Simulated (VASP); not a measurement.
Set up this calculation in VASP 6.6.1, as the native input.

| Item | Value |
| --- | --- |
| Task | single point |
| Functional | LDA |
| Potentials or basis | VASP PAW LDA potentials, release 64 (Ni) |
| Cutoff | 600 eV |
| k mesh | 16 × 16 × 16 |
| Occupations | fermi-dirac, width 1 eV |
| Spin | no spin polarisation |
| Dipole correction | no |
| Further INCAR settings | ALGO = Normal; EDIFF = 1e-06; NBANDS = 11 |

The structure of Ni lies in POSCAR:

```
Ni
1.0
    0.0000000000      1.7104399105      1.7104399105
    1.7104399105      0.0000000000      1.7104399105
    1.7104399105      1.7104399105      0.0000000000
Ni
1
Direct
    0.0000000000      0.0000000000      0.0000000000
```

The input as run:

INCAR

```
SYSTEM = Ni
ALGO = Normal
EDIFF = 1E-6
ENCUT = 600
GGA_COMPAT = .FALSE.
ISIF = 2
ISMEAR = -1
LASPH = .TRUE.
LCHARG = .FALSE.
LREAL = .FALSE.
LWAVE = .FALSE.
NBANDS = 11
NELM = 120
PREC = Accurate
SIGMA = 1.0
```

KPOINTS

```
k-points
0
G
  16 16 16
  0 0 0
```

Potentials or basis: VASP PAW LDA potentials, release 64 (Ni).

The run is started by

```bash
$ cat potpaw_LDA.64/Ni/POTCAR > POTCAR
$ mpirun -np 1 vasp_std > vasp.out
```

Results of the run:

```json
{"Pressure": "22.6 GPa", "Band gap on the k mesh": "zero (bands 5 and 6 overlap by 1.11 eV)"}
```

Caveat: the cell stands under pressure; so wide a smearing shifts energies and pressures; the run has no spin polarisation.

Wall time 14 s on 1 thread of Intel Xeon 8481C (shared host), peak memory 0.13 GiB.
